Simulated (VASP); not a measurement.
Set up this calculation in VASP 6.6.1, as the native input.

| Item | Value |
| --- | --- |
| Task | single point |
| Functional | r2SCAN |
| Potentials or basis | VASP PAW PBE potentials, release 64 (Cu) |
| Cutoff | 520 eV |
| k mesh | 19 × 19 × 5 |
| Occupations | fermi-dirac, width 0.1 eV |
| Spin | no spin polarisation |
| Dipole correction | no |
| Further INCAR settings | ALGO = Normal; EDIFF = 1e-06; NBANDS = 30 |

Cu:

```
Cu
1.0
     2.53025    0.00000    0.00000
    -1.26512    2.19126    0.00000
     0.00000    0.00000    8.26176
Cu
4
Direct
  0.00000 0.00000 0.00000
  0.00000 0.00000 0.50000
  0.33333 0.66667 0.25000
  0.66667 0.33333 0.75000
```

This isn't the form of Cu at room conditions, which is fcc.

The input as run:

POSCAR

```
Cu
1.0
    2.5302489981      0.0000000000      0.0000000000
   -1.2651244990      2.1912599102      0.0000000000
    0.0000000000      0.0000000000      8.2617582564
Cu
4
Direct
    1.0000000000      1.0000000000      1.0000000000
    1.0000000000      1.0000000000      0.5000000000
    0.3333333333      0.6666666667      0.2500000000
    0.6666666667      0.3333333333      0.7500000000
```

INCAR.step1

```
SYSTEM = Cu
PREC     = Accurate       ! precision mode
ENCUT    = 520            ! plane-wave cutoff, eV
ISMEAR   = -1             ! smearing method
SIGMA    = 0.1            ! smearing width, eV
LREAL    = .FALSE.        ! projectors in reciprocal space
LASPH    = .TRUE.         ! aspherical terms in the spheres
NELM     = 60             ! most SCF steps
NBANDS   = 30             ! bands
GGA      = PE             ! functional
ALGO     = Normal         ! electronic algorithm
EDIFF    = 1E-4           ! SCF threshold, eV
LWAVE    = .TRUE.         ! write WAVECAR
LCHARG   = .FALSE.        ! write CHGCAR
```

INCAR.step2

```
SYSTEM = Cu
PREC     = Accurate       ! precision mode
ENCUT    = 520            ! plane-wave cutoff, eV
EDIFF    = 1E-6           ! SCF threshold, eV
ISMEAR   = -1             ! smearing method
SIGMA    = 0.1            ! smearing width, eV
LREAL    = .FALSE.        ! projectors in reciprocal space
LASPH    = .TRUE.         ! aspherical terms in the spheres
NELM     = 60             ! most SCF steps
ALGO     = Normal         ! electronic algorithm
ISIF     = 2              ! what is computed and relaxed
LWAVE    = .FALSE.        ! write WAVECAR
LCHARG   = .FALSE.        ! write CHGCAR
METAGGA  = R2SCAN         ! meta-GGA
LMIXTAU  = .TRUE.       
NBANDS   = 30             ! bands
ISTART   = 1
```

KPOINTS

```
regular mesh
0
G
  19 19 5
  0 0 0
```

Potentials or basis: VASP PAW PBE potentials, release 64 (Cu).

Run with:

```sh
$ cat potpaw_PBE.64/Cu/POTCAR > POTCAR
$ cp INCAR.step1 INCAR
$ mpirun -np 1 vasp_std > vasp.out
$ cp INCAR.step2 INCAR
$ mpirun -np 1 vasp_std > vasp.out
```

Results of the run:

```yaml
Pressure: 0.6 GPa
Band_gap_on_the_k_mesh: zero (bands 22 and 23 overlap by 5.61 eV)
```

Caveat: the PAW data sets were made with another functional, which shifts forces and pressure a little.

Wall time 4.5 min on 1 thread of Intel(R) Xeon(R) 6975P-C (Granite Rapids) (shared host), peak memory 0.25 GiB.
